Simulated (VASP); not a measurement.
# ZnBr3 (Pm-3m) in VASP: a series of runs

The runs below take ZnBr3 through single point, relaxation of cell and atoms, with PBE.

Program: VASP 6.6.1. These are calculated values, not measurements. Logs are shortened: lines on timing, memory, paths and dates and some standing lists are left out, and cuts for length are marked.

**1. The cell of the first run**

It takes space group Pm-3m (No. 221, cubic). The conventional cell has a = 4.688 Å, b = 4.688 Å, c = 4.688 Å, α = 90.00°, β = 90.00°, γ = 90.00°. Within 4.4 Å of Zn (site symmetry m-3m) lie 12 Br at 3.31 Å. Br (site symmetry 4/mmm) has 4 Zn at 3.31 Å and 8 Br at 3.31 Å within 4.4 Å.

**2. Single point, PBE**

File INCAR:

```
SYSTEM = ZnBr3
PREC     = Accurate       ! precision mode
ENCUT    = 520            ! plane-wave cutoff, eV
EDIFF    = 1E-6           ! SCF threshold, eV
ISMEAR   = 0              ! smearing method
SIGMA    = 0.1            ! smearing width, eV
LREAL    = .False.        ! projectors in reciprocal space
LASPH    = .True.         ! aspherical terms in the spheres
NELM     = 80             ! most SCF steps
ALGO     = Normal         ! electronic algorithm
ISIF     = 2              ! what is computed and relaxed
LWAVE    = .False.        ! write WAVECAR
LCHARG   = .True.         ! write CHGCAR
GGA      = PE             ! functional
LELF     = .True.         ! ELF
LVHAR    = .True.       
NBANDS   = 24             ! bands
```

File KPOINTS:

```
regular mesh
0
Gamma
  10 10 10
  0 0 0
```

File POSCAR:

```
ZnBr3
1.0
    4.6879603533      0.0000000000      0.0000000000
    0.0000000000      4.6879603533      0.0000000000
    0.0000000000      0.0000000000      4.6879603533
Zn Br
1 3
Direct
    0.0000000000      0.0000000000      0.0000000000
    0.0000000000      0.5000000000      0.5000000000
    0.5000000000      0.0000000000      0.5000000000
    0.5000000000      0.5000000000      0.0000000000
```

Potentials or basis: VASP PAW PBE potentials, release 64 (Zn, Br).

Command:

```console
$ cat potpaw_PBE.64/Zn/POTCAR potpaw_PBE.64/Br/POTCAR > POTCAR
$ mpirun -np 1 vasp_std > vasp.out
```

OUTCAR:

```text
SYSTEM = ZnBr3
   PREC = Accurate
   ENCUT = 520
   EDIFF = 1E-6
   ISMEAR = 0
   LREAL = .False.
   LASPH = .True.
   NELM = 80
   ISIF = 2
   GGA = PE

 ion  position               nearest neighbor table
   1  0.000  0.000  0.000-
   2  0.000  0.500  0.500-
   3  0.500  0.000  0.500-
   4  0.500  0.500  0.000-

  LATTYP: Found a simple cubic cell.
 ALAT       =     4.6879603533

  Lattice vectors:

 A1 = (   4.6879603533,   0.0000000000,   0.0000000000)
 A2 = (   0.0000000000,   4.6879603533,   0.0000000000)
 A3 = (   0.0000000000,   0.0000000000,   4.6879603533)

Analysis of symmetry for initial positions (statically):
=====================================================================
 Subroutine PRICEL returns:
 Original cell was already a primitive cell.

 Routine SETGRP: Setting up the symmetry group for a
 simple cubic supercell.

 Subroutine GETGRP returns: Found 48 space group operations
 (whereof 48 operations were pure point group operations)
 out of a pool of 48 trial point group operations.

The static configuration has the point symmetry O_h .

Analysis of symmetry for dynamics (positions and initial velocities):
=====================================================================
 Subroutine PRICEL returns:
 Original cell was already a primitive cell.

 Routine SETGRP: Setting up the symmetry group for a
 simple cubic supercell.

 Subroutine GETGRP returns: Found 48 space group operations
 (whereof 48 operations were pure point group operations)
 out of a pool of 48 trial point group operations.

The dynamic configuration has the point symmetry O_h .

 Subroutine INISYM returns: Found 48 space group operations
 (whereof 48 operations are pure point group operations),
 and found     1 'primitive' translations

----------------------------------------------------------------------------------------

                                     Primitive cell

  volume of cell :     103.0272

  direct lattice vectors                    reciprocal lattice vectors
     4.687960353  0.000000000  0.000000000     0.213312384  0.000000000  0.000000000
     0.000000000  4.687960353  0.000000000     0.000000000  0.213312384  0.000000000
     0.000000000  0.000000000  4.687960353     0.000000000  0.000000000  0.213312384

  length of vectors
     4.687960353  4.687960353  4.687960353     0.213312384  0.213312384  0.213312384

  position of ions in fractional coordinates (direct lattice)
     0.000000000  0.000000000  0.000000000
     0.000000000  0.500000000  0.500000000
     0.500000000  0.000000000  0.500000000
     0.500000000  0.500000000  0.000000000

  ion indices of the primitive-cell ions
   primitive index   ion index
                 1           1
                 2           2
                 3           3
                 4           4

----------------------------------------------------------------------------------------

 KPOINTS: regular mesh

Automatic generation of k-mesh.
 Grid dimensions read from file:
 generate k-points for:   10   10   10

 Generating k-lattice:

  Cartesian coordinates                     Fractional coordinates (reciprocal lattice)
     0.021331238  0.000000000  0.000000000     0.100000000  0.000000000  0.000000000
     0.000000000  0.021331238  0.000000000     0.000000000  0.100000000  0.000000000
     0.000000000  0.000000000  0.021331238     0.000000000  0.000000000  0.100000000

  Length of vectors
     0.021331238  0.021331238  0.021331238

  Shift w.r.t. Gamma in fractional coordinates (k-lattice)
     0.000000000  0.000000000  0.000000000

 Subroutine IBZKPT returns following result:
 ===========================================

 Found     56 irreducible k-points:

 Following reciprocal coordinates:
            Coordinates               Weight
  0.000000  0.000000  0.000000      1.000000
  0.100000  0.000000  0.000000      6.000000
  0.200000  0.000000  0.000000      6.000000
  0.300000  0.000000  0.000000      6.000000
  0.400000  0.000000  0.000000      6.000000
  0.500000  0.000000  0.000000      3.000000
[... 16 lines left out ...]
  0.200000  0.100000  0.100000     24.000000
  0.300000  0.100000  0.100000     24.000000
 [... further k-points ...]
   k-points           NKPTS =     56   k-points in BZ     NKDIM =     56   number of bands    NBANDS=     24
   number of dos      NEDOS =    301   number of ions     NIONS =      4
   total plane-waves  NPLWV =  46656
   dimension x,y,z NGX =    36 NGY =   36 NGZ =   36
   dimension x,y,z NGXF=    72 NGYF=   72 NGZF=   72
   ions per type =               1   3
   NGX,Y,Z   is equivalent  to a cutoff of  12.77, 12.77, 12.77 a.u.
   NGXF,Y,Z  is equivalent  to a cutoff of  25.53, 25.53, 25.53 a.u.
 SYSTEM =  ZnBr3
   PREC   = accura    normal or accurate (medium, high low for compatibility)
   ISTART =      0    job   : 0-new  1-cont  2-samecut
   ICHARG =      2    charge: 1-file 2-atom 10-const
   ISPIN  =      1    spin polarized calculation?
   LNONCOLLINEAR =      F non collinear calculations
   LSORBIT =      F    spin-orbit coupling
   LASPH  =      T    aspherical Exc in radial PAW
   ENCUT  =  520.0 eV  38.22 Ry    6.18 a.u.   8.72  8.72  8.72*2*pi/ulx,y,z
   NELM   =     80;   NELMIN=  2; NELMDL= -5     # of ELM steps
   EDIFF  = 0.1E-05   stopping-criterion for ELM
   LREAL  =      F    real-space projection
   EDIFFG = 0.1E-04   stopping-criterion for IOM
   NSW    =      0    number of steps for IOM
   IBRION =     -1    ionic relax: 0-MD 1-quasi-New 2-CG
   NFREE  =      0    steps in history (QN), initial steepest desc. (CG)
   ISIF   =      2    stress and relaxation
   ISYM   =      2    0-nonsym 1-usesym 2-fastsym
   POTIM  = 0.5000    time-step for ionic-motion
   TEBEG  =    0.0;   TEEND  =   0.0 temperature during run
   PSTRESS=    0.0 pullay stress
   NELECT =      33.0000    total number of electrons
   NUPDOWN=      -1.0000    fix difference up-down
   EMIN   =  10.00;   EMAX   =-10.00  energy-range for DOS
   EFERMI =   0.00;   METHOD = LEGACY
   ISMEAR =     0;   SIGMA  =   0.10  broadening in eV -4-tet -1-fermi 0-gaus
   EFERMI_NEDOS =   21; number of points for ismear=-14 and -15
   IALGO  =     38    algorithm
   IMIX   =      4    mixing-type and parameters
     AMIX     =   0.40;   BMIX     =  1.00
     AMIX_MAG =   1.60;   BMIX_MAG =  1.00
  volume/ion in A,a.u.               =      25.76       173.82
  Fermi-wavevector in a.u.,A,eV,Ry     =   1.120114  2.116708 17.070622  1.254655
  Thomas-Fermi vector in A             =   2.256758
   LORBIT       =      0    0 simple, 1 ext, 2 COOP (PROOUT), +10 PAW based schemes
   GGA     = PE    functional components
   LHFCALC =     F    Hartree Fock is set to
   AEXX    =    0.0000 exact exchange contribution
   IVDW    =     0    specifies the selected vdW correction
   LEPSILON=     F    determine dielectric tensor
   LRPA    =     F    only Hartree local field effects (RPA)
 non-spin polarized calculation
 Gauss-broadening in eV      SIGMA  =   0.10
  energy-cutoff  :      520.00
  volume of cell :      103.03
 maximum number of plane-waves:      2800
 NGX is ok and might be reduce to    36

 number of electron      32.9999975 magnetization

 Free energy of the ion-electron system (eV)
  ---------------------------------------------------
  ext. energy  EPLUGINS =         0.00000000
  ---------------------------------------------------
  free energy    TOTEN  =        -4.49033678 eV

  energy without entropy =       -4.44784817  energy(sigma->0) =       -4.46909248

 E-fermi :   1.4496     XC(G=0):  -9.2716

 val. band max:        1.4479988020   @ k =   0.5000   0.4000   0.4000
 cond. band min:       1.4501605487   @ k =   0.2000   0.2000   0.0000
 fundamental gap:      0.0021617468
 Fermi energy:         1.4496195875

 k-point     1 :       0.0000    0.0000    0.0000
  band No.  band energies     occupation
      1     -13.6190      2.00000
      2     -12.0005      2.00000
      3     -12.0005      2.00000
      4      -5.1160      2.00000
      5      -5.1160      2.00000
      6      -5.1160      2.00000
[... 16 lines left out ...]
     23       8.5240      0.00000
     24       8.5240      0.00000

 k-point     2 :       0.1000    0.0000    0.0000
  band No.  band energies     occupation
      1     -13.5883      2.00000
      2     -12.0424      2.00000
      3     -11.9976      2.00000
      4      -5.1198      2.00000
      5      -5.1198      2.00000
      6      -5.1191      2.00000
[... 16 lines left out ...]
     23       8.4610      0.00000
     24       8.9127      0.00000

 k-point     3 :       0.2000    0.0000    0.0000
  band No.  band energies     occupation
      1     -13.4993      2.00000
      2     -12.1610      2.00000
      3     -11.9900      2.00000
      4      -5.1294      2.00000
      5      -5.1294      2.00000
      6      -5.1284      2.00000
[... 16 lines left out ...]
     23       8.8912      0.00000
     24       9.6001      0.00000

 k-point     4 :       0.3000    0.0000    0.0000
  band No.  band energies     occupation
      1     -13.3626      2.00000
      2     -12.3340      2.00000
      3     -11.9806      2.00000
      4      -5.1409      2.00000
      5      -5.1409      2.00000
      6      -5.1401      2.00000
[... 16 lines left out ...]
     23       9.6863      0.00000
     24       9.9321      0.00000

 k-point     5 :       0.4000    0.0000    0.0000
  band No.  band energies     occupation
      1     -13.2058      2.00000
      2     -12.5200      2.00000
      3     -11.9729      2.00000
      4      -5.1500      2.00000
      5      -5.1500      2.00000
      6      -5.1498      2.00000
[... 451 lines left out ...]
 k-point    22 :       0.1000    0.1000    0.1000
  band No.  band energies     occupation
      1     -13.5281      2.00000
      2     -12.0570      2.00000
      3     -12.0570      2.00000
      4      -5.1254      2.00000
      5      -5.1254      2.00000
      6      -5.1247      2.00000
[... 16 lines left out ...]
     23       8.9597      0.00000
     24       8.9597      0.00000

 k-point    23 :       0.2000    0.1000    0.1000
  band No.  band energies     occupation
      1     -13.4413      2.00000
      2     -12.1684      2.00000
      3     -12.0489      2.00000
      4      -5.1360      2.00000
      5      -5.1329      2.00000
      6      -5.1238      2.00000
[... 16 lines left out ...]
     23       9.1249      0.00000
     24       9.6006      0.00000

 k-point    24 :       0.3000    0.1000    0.1000
  band No.  band energies     occupation
      1     -13.3078      2.00000
      2     -12.3324      2.00000
      3     -12.0389      2.00000
      4      -5.1455      2.00000
      5      -5.1415      2.00000
      6      -5.1287      2.00000
[... 16 lines left out ...]
     23       9.6846      0.00000
     24      10.2905      0.00000

 [... further k-points ...]

------------------------ aborting loop because EDIFF is reached ----------------------------------------

  FORCE on cell =-STRESS in cart. coord.  units (eV):
  Direction    XX          YY          ZZ          XY          YZ          ZX
  --------------------------------------------------------------------------------------
  -------------------------------------------------------------------------------------
  Total        0.0113241      0.0113241      0.0113241     -0.0000000     -0.0000000      0.0000000
  in kB        0.1761006      0.1761006      0.1761006     -0.0000000     -0.0000000      0.0000000
  external PRESSURE =       0.1761006 kB  Pullay stress =       0.0000000 kB

 VOLUME and BASIS-vectors are now :
 -----------------------------------------------------------------------------
  energy-cutoff  :      520.00
  volume of cell :      103.03
      direct lattice vectors                 reciprocal lattice vectors
     4.687960353  0.000000000  0.000000000     0.213312384  0.000000000  0.000000000
     0.000000000  4.687960353  0.000000000     0.000000000  0.213312384  0.000000000
     0.000000000  0.000000000  4.687960353     0.000000000  0.000000000  0.213312384

 POSITION                                       TOTAL-FORCE (eV/Angst)
 -----------------------------------------------------------------------------------
      0.00000      0.00000      0.00000         0.000000      0.000000      0.000000
      0.00000      2.34398      2.34398         0.000000      0.000000      0.000000
      2.34398      0.00000      2.34398         0.000000      0.000000      0.000000
      2.34398      2.34398      0.00000         0.000000      0.000000      0.000000
 -----------------------------------------------------------------------------------
    total drift:                               -0.000000      0.000000      0.000000

  FREE ENERGIE OF THE ION-ELECTRON SYSTEM (eV)
  ---------------------------------------------------
  free  energy   TOTEN  =        -4.4903367797 eV

  energy  without entropy=       -4.4478481718  energy(sigma->0) =       -4.46909248
```

It took 3.3 min on 1 thread of AMD EPYC 7R43 (Zen 3), shared host; peak memory 0.25 GiB.

Results:

* Free energy: -4.4903 eV
* Pressure: 0.0 GPa
* Band gap on the k mesh: zero (an odd number of electrons rules out a gap without spin polarisation)

Levels at points of the mesh, in eV from the Fermi level:
```
           k point  band 15  band 16  band 17  band 18  band 19  band 20
(0.00, 0.00, 0.00)    -1.24     0.02     0.02     0.02     6.66     6.66
(0.50, 0.00, 0.00)    -1.70    -0.25    -0.25     1.15     3.52     5.61
(0.50, 0.50, 0.00)    -1.87     0.15     0.20     0.52     4.10     5.76
(0.50, 0.50, 0.50)     0.16     0.16     0.25     0.25     7.14     7.14
```

Caveat: an odd number of electrons without spin polarisation forces a metal; a magnetic or distorted state may lie lower.

**3. Relaxation of cell and atoms, PBE**

This run uses another cell than the first one, of 25.17 Å³/atom.

File INCAR:

```
PREC = Accurate
ENCUT = 600
EDIFF = 1E-6
ISMEAR = 0
SIGMA = 0.1
LREAL = F
LASPH = T
NELM = 60
ALGO = Normal
ISIF = 3
LWAVE = F
LCHARG = F
GGA = PE
IBRION = 2
NSW = 100
EDIFFG = -0.01
```

File KPOINTS:

```
Automatic mesh
0
Gamma
  10 10 10
```

File POSCAR:

```
ZnBr3
1.0
    4.6523322171      0.0000000000      0.0000000000
    0.0000000000      4.6523322171      0.0000000000
    0.0000000000      0.0000000000      4.6523322171
Zn Br
1 3
Direct
    0.0000000000      0.0000000000      0.0000000000
    0.0000000000      0.5000000000      0.5000000000
    0.5000000000      0.0000000000      0.5000000000
    0.5000000000      0.5000000000      0.0000000000
```

Potentials or basis: VASP PAW PBE potentials, release 64 (Zn, Br).

Command:

```console
$ cat potpaw_PBE.64/Zn/POTCAR potpaw_PBE.64/Br/POTCAR > POTCAR
$ mpirun -np 1 vasp_std > vasp.out
```

Run time: 7.3 min. Hardware: 1 thread of AMD EPYC 7R43 (Zen 3), shared host; peak memory 0.29 GiB.

The run converged. Its results:

```
Free energy                           : -4.4900 eV
Relaxed volume                        : 25.73 Å³/atom
Relaxed cell                          : a = 4.686 Å, b = 4.686 Å, c = 4.686 Å, α = 90.00°, β = 90.00°, γ = 90.00°
Space group after relaxing (to 0.1 Å) : Pm-3m (No. 221)
Energy gained by relaxing             : 1.3 meV/atom
Ionic steps                           : 3
Pressure after relaxing               : 0.0 GPa
Band gap on the k mesh                : zero (an odd number of electrons rules out a gap without spin polarisation)
```

Step by step:
```tsv
step	energy change (eV)	largest force (eV/Å)	pressure (GPa)	volume (Å³)
1	0.0000	0.0000	0.70	100.70
2	-0.0047	0.0000	0.20	102.32
3	-0.0051	0.0000	0.04	102.93
```

Final structure:
```yaml
crystal:
  lattice:
    - [4.68643, 0.00000, 0.00000]
    - [0.00000, 4.68643, 0.00000]
    - [0.00000, 0.00000, 4.68643]
  atoms:
    - { symbol: Zn, position: [0.00000, 0.00000, 0.00000] }
    - { symbol: Br, position: [0.00000, 0.50000, 0.50000] }
    - { symbol: Br, position: [0.50000, 0.00000, 0.50000] }
    - { symbol: Br, position: [0.50000, 0.50000, 0.00000] }
```

Levels at points of the mesh, in eV from the Fermi level:
```
           k point  band 15  band 16  band 17  band 18  band 19  band 20
(0.00, 0.00, 0.00)    -1.24     0.02     0.02     0.02     6.66     6.66
(0.50, 0.00, 0.00)    -1.70    -0.25    -0.25     1.15     3.52     5.61
(0.50, 0.50, 0.00)    -1.88     0.15     0.20     0.52     4.10     5.76
(0.50, 0.50, 0.50)     0.16     0.16     0.25     0.25     7.15     7.15
```

Caveat: an odd number of electrons without spin polarisation forces a metal; a magnetic or distorted state may lie lower.

**4. Single point, PBE**

This run uses another cell than the first one, of 25.17 Å³/atom.

File INCAR:

```
SYSTEM = ZnBr3
PREC     = Accurate       ! precision mode
ENCUT    = 500            ! plane-wave cutoff, eV
EDIFF    = 1E-6           ! SCF threshold, eV
ISMEAR   = 0              ! smearing method
SIGMA    = 0.1            ! smearing width, eV
LREAL    = .False.        ! projectors in reciprocal space
LASPH    = .True.         ! aspherical terms in the spheres
NELM     = 120            ! most SCF steps
ALGO     = Normal         ! electronic algorithm
ISIF     = 2              ! what is computed and relaxed
LWAVE    = .False.        ! write WAVECAR
LCHARG   = .True.         ! write CHGCAR
GGA      = PE             ! functional
LELF     = .True.         ! ELF
LVHAR    = .True.       
NBANDS   = 24             ! bands
GGA_COMPAT= .False.
```

File KPOINTS:

```
Automatic mesh
0
Gamma
  4 4 4
  0 0 0
```

POSCAR is that of step 3.

Command:

```console
$ cat potpaw_PBE.64/Zn/POTCAR potpaw_PBE.64/Br/POTCAR > POTCAR
$ mpirun -np 1 vasp_std > vasp.out
```

Run time: 28 s. Hardware: 1 thread of Intel Xeon 8481C, shared host; peak memory 0.2 GiB.

Results (log left out):

- Free energy: -4.4999 eV
- Pressure: 0.6 GPa
- Band gap on the k mesh: zero (an odd number of electrons rules out a gap without spin polarisation)

Levels at points of the mesh, in eV from the Fermi level:
| k point | band 14 | band 15 | band 16 | band 17 | band 18 | band 19 |
| --- | --- | --- | --- | --- | --- | --- |
| (0.00, 0.00, 0.00) | -1.32 | -1.32 | 0.00 | 0.00 | 0.00 | 6.59 |
| (0.50, 0.00, 0.00) | -1.90 | -1.80 | -0.28 | -0.28 | 1.18 | 3.47 |
| (0.50, 0.50, 0.00) | -1.98 | -1.95 | 0.13 | 0.21 | 0.53 | 4.03 |
| (0.50, 0.50, 0.50) | 0.14 | 0.14 | 0.14 | 0.26 | 0.26 | 7.21 |

Caveat: an odd number of electrons without spin polarisation forces a metal; a magnetic or distorted state may lie lower.

**5. The runs side by side**

| task | cell | k mesh | cutoff (eV) | gap on the mesh (eV) | pressure (GPa) |
| --- | --- | --- | --- | --- | --- |
| single point | a = 4.688 Å, 4 atoms | 10 × 10 × 10 | 520 | none | 0.0 |
| relaxation of cell and atoms | relaxed from a = 4.652 Å, 4 atoms | 10 × 10 × 10 | 600 | none | 0.0 |
| single point | a = 4.652 Å, 4 atoms | 4 × 4 × 4 | 500 | none | 0.6 |

Alike in all rows: level PBE; potentials or basis VASP PAW PBE potentials, release 64 (Zn, Br); no spin polarisation; smearing gaussian 0.1 eV.

Caveats: an odd number of electrons without spin polarisation forces a metal; a magnetic or distorted state may lie lower.

Total energies depend on the potentials used, so only differences within one code and one set of settings carry meaning.

The gap in the log of VASP goes by the Fermi energy; the results here count the filled bands.